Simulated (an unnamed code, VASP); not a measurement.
CaO: VASP beside the unnamed code

The input INCAR:

```
SYSTEM = CaO
ALGO = Normal
EDIFF = 1E-7
EDIFFG = -0.002
ENCUT = 600
GGA = CA
GGA_COMPAT = .False.
IBRION = 2
ISIF = 3
ISMEAR = 0
LASPH = .True.
LCHARG = .False.
LREAL = .False.
LWAVE = .False.
NELM = 120
NELMIN = 4
NSW = 100
PREC = Accurate
SIGMA = 0.02
```

KPOINTS

```
k-points
0
Gamma
  8 8 8
  0 0 0
```

POSCAR

```
CaO
1.0
    0.0000000000      2.3557358099      2.3557358099
    2.3557358099      0.0000000000      2.3557358099
    2.3557358099      2.3557358099      0.0000000000
Ca O
1 1
Direct
    0.0000000000      0.0000000000      0.0000000000
    0.5000000000      0.5000000000      0.5000000000
```

Input for the unnamed code:

```yaml
crystal:
  lattice:
    - [0.0, 2.3557358099, 2.3557358099]
    - [2.3557358099, 0.0, 2.3557358099]
    - [2.3557358099, 2.3557358099, 0.0]
  atoms:
    - { symbol: Ca, position: [0.0, 0.0, 0.0] }
    - { symbol: O, position: [0.5, 0.5, 0.5] }
basis:
  ecutwfc: 420
kpoints:
  mp_grid: { grid: [8, 8, 8] }
hamiltonian:
  xc: lda
  pseudopotentials: { kind: paw, paw: { folder: soft_1 } }
scf:
  occupations: { method: gaussian, width: 0.02 }
output:
  forces: true
  stress: true
  eigenvalues: true
relax:
  adjacent_minimum: "off"
  f_tol: 0.002
  max_steps: 80
  cell: { stress_tol: 0.02 }
```

Alike in both runs: task relaxation of cell and atoms; functional LDA; k mesh 8 × 8 × 8; occupations gaussian, width 0.02 eV; no spin polarisation.

|  | VASP | unnamed code |
| --- | --- | --- |
| version | VASP 6.6.1 | unnamed code |
| potentials or method | VASP PAW LDA potentials, release 64 (Ca_sv, O), cutoff 600 eV | scalar-relativistic, plane waves, PAW |
| valence electrons in the cell | 16 | 16 |

```tsv
	VASP	unnamed code	unnamed code less VASP
gap on the k mesh at the Fermi level, each at its own relaxed structure (eV)	3.43	3.45	+0.023
relaxed volume (Å³/atom)	13.13	13.04	-0.087
relaxed cell length with the largest relative difference (Å)	3.336	3.329	-0.0074
```

LDA's correlation is that of Perdew and Zunger in VASP and of Perdew and Wang (1992) in the unnamed code.

Run times:

|  | VASP | unnamed code |
| --- | --- | --- |
| wall time | not given | 1.4 s |
| run on | 1 core | 2 threads |
| processor | AMD EPYC 7R13 | Intel Xeon 6975P-C (Granite Rapids) |
| launch command | `mpirun -np 1 vasp_std > vasp.out` | `dft run input.yaml --threads 2 --pin off --max-ram 6144MiB --backend cpu --events-out ev --progress --plain --runs-dir out` |

Each run was timed once on a host shared with other jobs, which can slow it. The unnamed code's time covers its whole relaxation, of 4 steps. The unnamed code was a development build. These times show the scale of the cost.
